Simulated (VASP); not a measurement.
Write the native input for VASP 6.6.1 that does the following.

| Item | Value |
| --- | --- |
| Task | single point |
| Functional | LDA |
| Potentials or basis | VASP PAW LDA potentials, release 64 (Pt) |
| Cutoff | 520 eV |
| k mesh | 10 × 10 × 1 |
| Occupations | gaussian, width 0.1 eV |
| Spin | no spin polarisation |
| Dipole correction | yes |
| Further INCAR settings | ALGO = Normal; EDIFF = 1e-06; NBANDS = 22 |

The structure of Pt lies in POSCAR:

```
Pt
1.0
    2.7531447025      0.0000000000      0.0000000000
    0.0000000000      2.7531447025      0.0000000000
    0.0000000000      0.0000000000     17.8935345775
Pt
3
Direct
    0.5000000000      0.5000000000      0.3912027537
    0.0000000000      0.0000000000      0.4966241433
    0.5000000000      0.5000000000      0.6019901365
```

One way to write it, as run:

INCAR

```
  PREC = Accurate
  ENCUT = 520
  EDIFF = 1E-6
  ISMEAR = 0
  SIGMA = 0.1
  LREAL = F
  LASPH = T
  NELM = 80
  ALGO = Normal
  ISIF = 2
  LWAVE = F
  LCHARG = T
  LDIPOL = T
  IDIPOL = 3
  DIPOL = 0.5 0.5 0.497
  GGA = CA
  LELF = T
  LVHAR = T
  LVACPOTAV = T
  NBANDS = 22
```

KPOINTS

```
Automatic mesh
0
Gamma
  10 10 1
```

Potentials or basis: VASP PAW LDA potentials, release 64 (Pt).

Launch:

```console
$ cat potpaw_LDA.64/Pt/POTCAR > POTCAR
$ mpirun -np 1 vasp_std > vasp.out
```

Results of the run:

```
Largest force          : 0.058 eV/Å
Band gap on the k mesh : zero (bands 15 and 16 overlap by 1.33 eV)
```

Caveat: spin-orbit coupling is left out, which moves the levels of the heavy elements.

Wall time 55 s on 1 thread of Intel Xeon 8481C (shared host), peak memory 0.21 GiB.
